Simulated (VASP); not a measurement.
# Sc3H (Pm-3m) in VASP: single point with PBE

Aim: the single point of Sc3H with PBE.

Program: VASP 6.6.1. These are calculated values, not measurements. Logs are shortened: lines on timing, memory, paths and dates and some standing lists are left out, and cuts for length are marked.

### 1 The cell of the first run

The structure is cubic, space group Pm-3m (No. 221). The conventional cell has a = 3.969 Å, b = 3.969 Å, c = 3.969 Å, α = 90.00°, β = 90.00°, γ = 90.00°. Sc (site symmetry 4/mmm) has 8 Sc at 2.81 Å and 4 H at 2.81 Å within 3.7 Å. Within 3.7 Å of H (site symmetry m-3m) lie 12 Sc at 2.81 Å.

### 2 Single point, PBE

Contents of INCAR:

```
SYSTEM = Sc3H
ALGO     = Normal         ! electronic algorithm
EDIFF    = 1E-6           ! SCF threshold, eV
ENCUT    = 500            ! plane-wave cutoff, eV
GGA      = PE             ! functional
GGA_COMPAT= .FALSE.      
ISIF     = 2              ! what is computed and relaxed
ISMEAR   = 0              ! smearing method
LASPH    = .TRUE.         ! aspherical terms in the spheres
LCHARG   = .FALSE.        ! write CHGCAR
LREAL    = .FALSE.        ! projectors in reciprocal space
LWAVE    = .FALSE.        ! write WAVECAR
NBANDS   = 25             ! bands
NELM     = 120            ! most SCF steps
PREC     = Accurate       ! precision mode
SIGMA    = 0.1            ! smearing width, eV
```

Contents of KPOINTS:

```
k-points
0
G
  4 4 4
  0 0 0
```

Contents of POSCAR:

```
Sc3H
1.0
    3.9694104029      0.0000000000      0.0000000000
    0.0000000000      3.9694104029      0.0000000000
    0.0000000000      0.0000000000      3.9694104029
Sc H
3 1
Direct
    0.0000000000      0.5000000000      0.5000000000
    0.5000000000      0.0000000000      0.5000000000
    0.5000000000      0.5000000000      0.0000000000
    0.0000000000      0.0000000000      0.0000000000
```

Potentials or basis: VASP PAW PBE potentials, release 64 (Sc_sv, H).

Started as:

```sh
$ cat potpaw_PBE.64/Sc_sv/POTCAR potpaw_PBE.64/H/POTCAR > POTCAR
$ mpirun -np 1 vasp_std > vasp.out
```

OUTCAR:

```text
SYSTEM = Sc3H
   EDIFF = 1E-6
   ENCUT = 500
   GGA = PE
   ISIF = 2
   ISMEAR = 0
   LASPH = .TRUE.
   LREAL = .FALSE.
   NELM = 120
   PREC = Accurate

 ion  position               nearest neighbor table
   1  0.000  0.500  0.500-   2 2.81   3 2.81   3 2.81   2 2.81   2 2.81   3 2.81   3 2.81   2 2.81

   2  0.500  0.000  0.500-   1 2.81   3 2.81   3 2.81   1 2.81   3 2.81   3 2.81   1 2.81   1 2.81

   3  0.500  0.500  0.000-   1 2.81   2 2.81   1 2.81   2 2.81   2 2.81   2 2.81   1 2.81   1 2.81

   4  0.000  0.000  0.000-

  LATTYP: Found a simple cubic cell.
 ALAT       =     3.9694104029

  Lattice vectors:

 A1 = (   3.9694104029,   0.0000000000,   0.0000000000)
 A2 = (   0.0000000000,   3.9694104029,   0.0000000000)
 A3 = (   0.0000000000,   0.0000000000,   3.9694104029)

Analysis of symmetry for initial positions (statically):
=====================================================================
 Subroutine PRICEL returns:
 Original cell was already a primitive cell.

 Routine SETGRP: Setting up the symmetry group for a
 simple cubic supercell.

 Subroutine GETGRP returns: Found 48 space group operations
 (whereof 48 operations were pure point group operations)
 out of a pool of 48 trial point group operations.

The static configuration has the point symmetry O_h .

Analysis of symmetry for dynamics (positions and initial velocities):
=====================================================================
 Subroutine PRICEL returns:
 Original cell was already a primitive cell.

 Routine SETGRP: Setting up the symmetry group for a
 simple cubic supercell.

 Subroutine GETGRP returns: Found 48 space group operations
 (whereof 48 operations were pure point group operations)
 out of a pool of 48 trial point group operations.

The dynamic configuration has the point symmetry O_h .

 Subroutine INISYM returns: Found 48 space group operations
 (whereof 48 operations are pure point group operations),
 and found     1 'primitive' translations

----------------------------------------------------------------------------------------

                                     Primitive cell

  volume of cell :      62.5429

  direct lattice vectors                    reciprocal lattice vectors
     3.969410403  0.000000000  0.000000000     0.251926583  0.000000000  0.000000000
     0.000000000  3.969410403  0.000000000     0.000000000  0.251926583  0.000000000
     0.000000000  0.000000000  3.969410403     0.000000000  0.000000000  0.251926583

  length of vectors
     3.969410403  3.969410403  3.969410403     0.251926583  0.251926583  0.251926583

  position of ions in fractional coordinates (direct lattice)
     0.000000000  0.500000000  0.500000000
     0.500000000  0.000000000  0.500000000
     0.500000000  0.500000000  0.000000000
     0.000000000  0.000000000  0.000000000

  ion indices of the primitive-cell ions
   primitive index   ion index
                 1           1
                 2           2
                 3           3
                 4           4

----------------------------------------------------------------------------------------

 KPOINTS: k-points

Automatic generation of k-mesh.
 Grid dimensions read from file:
 generate k-points for:    4    4    4

 Generating k-lattice:

  Cartesian coordinates                     Fractional coordinates (reciprocal lattice)
     0.062981646  0.000000000  0.000000000     0.250000000  0.000000000  0.000000000
     0.000000000  0.062981646  0.000000000     0.000000000  0.250000000  0.000000000
     0.000000000  0.000000000  0.062981646     0.000000000  0.000000000  0.250000000

  Length of vectors
     0.062981646  0.062981646  0.062981646

  Shift w.r.t. Gamma in fractional coordinates (k-lattice)
     0.000000000  0.000000000  0.000000000

 Subroutine IBZKPT returns following result:
 ===========================================

 Found     10 irreducible k-points:

 Following reciprocal coordinates:
            Coordinates               Weight
  0.000000  0.000000  0.000000      1.000000
  0.250000  0.000000  0.000000      6.000000
  0.500000  0.000000  0.000000      3.000000
  0.250000  0.250000  0.000000     12.000000
  0.500000  0.250000  0.000000     12.000000
  0.500000  0.500000  0.000000      3.000000
  0.250000  0.250000  0.250000      8.000000
  0.500000  0.250000  0.250000     12.000000
  0.500000  0.500000  0.250000      6.000000
  0.500000  0.500000  0.500000      1.000000
   k-points           NKPTS =     10   k-points in BZ     NKDIM =     10   number of bands    NBANDS=     25
   number of dos      NEDOS =    301   number of ions     NIONS =      4
   total plane-waves  NPLWV =  27000
   dimension x,y,z NGX =    30 NGY =   30 NGZ =   30
   dimension x,y,z NGXF=    60 NGYF=   60 NGZF=   60
   ions per type =               3   1
   NGX,Y,Z   is equivalent  to a cutoff of  12.56, 12.56, 12.56 a.u.
   NGXF,Y,Z  is equivalent  to a cutoff of  25.13, 25.13, 25.13 a.u.
 SYSTEM =  Sc3H
   PREC   = accura    normal or accurate (medium, high low for compatibility)
   ISTART =      0    job   : 0-new  1-cont  2-samecut
   ICHARG =      2    charge: 1-file 2-atom 10-const
   ISPIN  =      1    spin polarized calculation?
   LNONCOLLINEAR =      F non collinear calculations
   LSORBIT =      F    spin-orbit coupling
   LASPH  =      T    aspherical Exc in radial PAW
   ENCUT  =  500.0 eV  36.75 Ry    6.06 a.u.   7.24  7.24  7.24*2*pi/ulx,y,z
   NELM   =    120;   NELMIN=  2; NELMDL= -5     # of ELM steps
   EDIFF  = 0.1E-05   stopping-criterion for ELM
   LREAL  =      F    real-space projection
   EDIFFG = 0.1E-04   stopping-criterion for IOM
   NSW    =      0    number of steps for IOM
   IBRION =     -1    ionic relax: 0-MD 1-quasi-New 2-CG
   NFREE  =      0    steps in history (QN), initial steepest desc. (CG)
   ISIF   =      2    stress and relaxation
   ISYM   =      2    0-nonsym 1-usesym 2-fastsym
   POTIM  = 0.5000    time-step for ionic-motion
   TEBEG  =    0.0;   TEEND  =   0.0 temperature during run
   PSTRESS=    0.0 pullay stress
   NELECT =      34.0000    total number of electrons
   NUPDOWN=      -1.0000    fix difference up-down
   EMIN   =  10.00;   EMAX   =-10.00  energy-range for DOS
   EFERMI =   0.00;   METHOD = LEGACY
   ISMEAR =     0;   SIGMA  =   0.10  broadening in eV -4-tet -1-fermi 0-gaus
   EFERMI_NEDOS =   21; number of points for ismear=-14 and -15
   IALGO  =     38    algorithm
   IMIX   =      4    mixing-type and parameters
     AMIX     =   0.40;   BMIX     =  1.00
     AMIX_MAG =   1.60;   BMIX_MAG =  1.00
  volume/ion in A,a.u.               =      15.64       105.52
  Fermi-wavevector in a.u.,A,eV,Ry     =   1.336109  2.524879 24.288937  1.785187
  Thomas-Fermi vector in A             =   2.464761
   LORBIT       =      0    0 simple, 1 ext, 2 COOP (PROOUT), +10 PAW based schemes
   GGA     = PE    functional components
   LHFCALC =     F    Hartree Fock is set to
   AEXX    =    0.0000 exact exchange contribution
   IVDW    =     0    specifies the selected vdW correction
   LEPSILON=     F    determine dielectric tensor
   LRPA    =     F    only Hartree local field effects (RPA)
 non-spin polarized calculation
 Gauss-broadening in eV      SIGMA  =   0.10
  energy-cutoff  :      500.00
  volume of cell :       62.54
 maximum number of plane-waves:      1622
 NGX is ok and might be reduce to    30

 number of electron      34.0000017 magnetization

 Free energy of the ion-electron system (eV)
  ---------------------------------------------------
  ext. energy  EPLUGINS =         0.00000000
  ---------------------------------------------------
  free energy    TOTEN  =       -18.70730457 eV

  energy without entropy =      -18.68570044  energy(sigma->0) =      -18.69650250

 E-fermi :   5.0954     XC(G=0): -10.7126

 val. band max:        5.0861119827   @ k =   0.5000   0.2500   0.2500
 cond. band min:       5.1231689342   @ k =   0.5000   0.2500   0.0000
 fundamental gap:      0.0370569515
 Fermi energy:         5.0953622622

 k-point     1 :       0.0000    0.0000    0.0000
  band No.  band energies     occupation
      1     -43.9110      2.00000
      2     -43.5590      2.00000
      3     -43.5590      2.00000
      4     -22.9764      2.00000
      5     -22.9764      2.00000
      6     -22.9764      2.00000
[... 17 lines left out ...]
     24       9.2526      0.00000
     25       9.2526      0.00000

 k-point     2 :       0.2500    0.0000    0.0000
  band No.  band energies     occupation
      1     -43.8664      2.00000
      2     -43.6040      2.00000
      3     -43.5582      2.00000
      4     -22.8934      2.00000
      5     -22.8934      2.00000
      6     -22.8506      2.00000
[... 17 lines left out ...]
     24       8.9827      0.00000
     25       9.0791      0.00000

 k-point     3 :       0.5000    0.0000    0.0000
  band No.  band energies     occupation
      1     -43.7942      2.00000
      2     -43.6768      2.00000
      3     -43.5574      2.00000
      4     -22.7770      2.00000
      5     -22.7770      2.00000
      6     -22.5796      2.00000
[... 17 lines left out ...]
     24       7.7649      0.00000
     25       8.6153      0.00000

 k-point     4 :       0.2500    0.2500    0.0000
  band No.  band energies     occupation
      1     -43.8266      2.00000
      2     -43.6172      2.00000
      3     -43.5837      2.00000
      4     -22.9518      2.00000
      5     -22.8060      2.00000
      6     -22.6632      2.00000
[... 17 lines left out ...]
     24       8.5524      0.00000
     25       8.7364      0.00000
[... 85 lines left out ...]
 k-point     8 :       0.5000    0.2500    0.2500
  band No.  band energies     occupation
      1     -43.7337      2.00000
      2     -43.6746      2.00000
      3     -43.6153      2.00000
      4     -23.0634      2.00000
      5     -22.8150      2.00000
      6     -22.7599      2.00000
[... 17 lines left out ...]
     24       8.1044      0.00000
     25       8.5771      0.00000

 k-point     9 :       0.5000    0.5000    0.2500
  band No.  band energies     occupation
      1     -43.6738      2.00000
      2     -43.6735      2.00000
      3     -43.6735      2.00000
      4     -23.1691      2.00000
      5     -22.9236      2.00000
      6     -22.7835      2.00000
[... 17 lines left out ...]
     24       8.4331      0.00000
     25       8.5224      0.00000

 k-point    10 :       0.5000    0.5000    0.5000
  band No.  band energies     occupation
      1     -43.6724      2.00000
      2     -43.6724      2.00000
      3     -43.6724      2.00000
      4     -23.3407      2.00000
      5     -22.9200      2.00000
      6     -22.9200      2.00000
[... 17 lines left out ...]
     24       8.1594      0.00000
     25       8.2007      0.00000

------------------------ aborting loop because EDIFF is reached ----------------------------------------

  FORCE on cell =-STRESS in cart. coord.  units (eV):
  Direction    XX          YY          ZZ          XY          YZ          ZX
  --------------------------------------------------------------------------------------
  -------------------------------------------------------------------------------------
  Total        6.5223615      6.5223615      6.5223615     -0.0000000     -0.0000000      0.0000000
  in kB      167.0849897    167.0849897    167.0849897     -0.0000000     -0.0000000      0.0000000
  external PRESSURE =     167.0849897 kB  Pullay stress =       0.0000000 kB

 VOLUME and BASIS-vectors are now :
 -----------------------------------------------------------------------------
  energy-cutoff  :      500.00
  volume of cell :       62.54
      direct lattice vectors                 reciprocal lattice vectors
     3.969410403  0.000000000  0.000000000     0.251926583  0.000000000  0.000000000
     0.000000000  3.969410403  0.000000000     0.000000000  0.251926583  0.000000000
     0.000000000  0.000000000  3.969410403     0.000000000  0.000000000  0.251926583

 POSITION                                       TOTAL-FORCE (eV/Angst)
 -----------------------------------------------------------------------------------
      0.00000      1.98471      1.98471         0.000000      0.000000      0.000000
      1.98471      0.00000      1.98471         0.000000      0.000000      0.000000
      1.98471      1.98471      0.00000         0.000000      0.000000      0.000000
      0.00000      0.00000      0.00000         0.000000      0.000000      0.000000
 -----------------------------------------------------------------------------------
    total drift:                                0.000000      0.000000     -0.000000

  FREE ENERGIE OF THE ION-ELECTRON SYSTEM (eV)
  ---------------------------------------------------
  free  energy   TOTEN  =       -18.7073045709 eV

  energy  without entropy=      -18.6857004386  energy(sigma->0) =      -18.69650250
```

It took 32 s on 1 thread of Intel Xeon 8481C, shared host; peak memory 0.16 GiB.

Results:

```
Free energy            : -18.7073 eV
Pressure               : 16.7 GPa
Band gap on the k mesh : zero (bands 17 and 18 overlap by 2.31 eV)
```

Caveat: the k points lie up to 0.40 Å⁻¹ apart, too coarse for converged energies and pressures of a metal.

The gap in the log of VASP goes by the Fermi energy; the results here count the filled bands.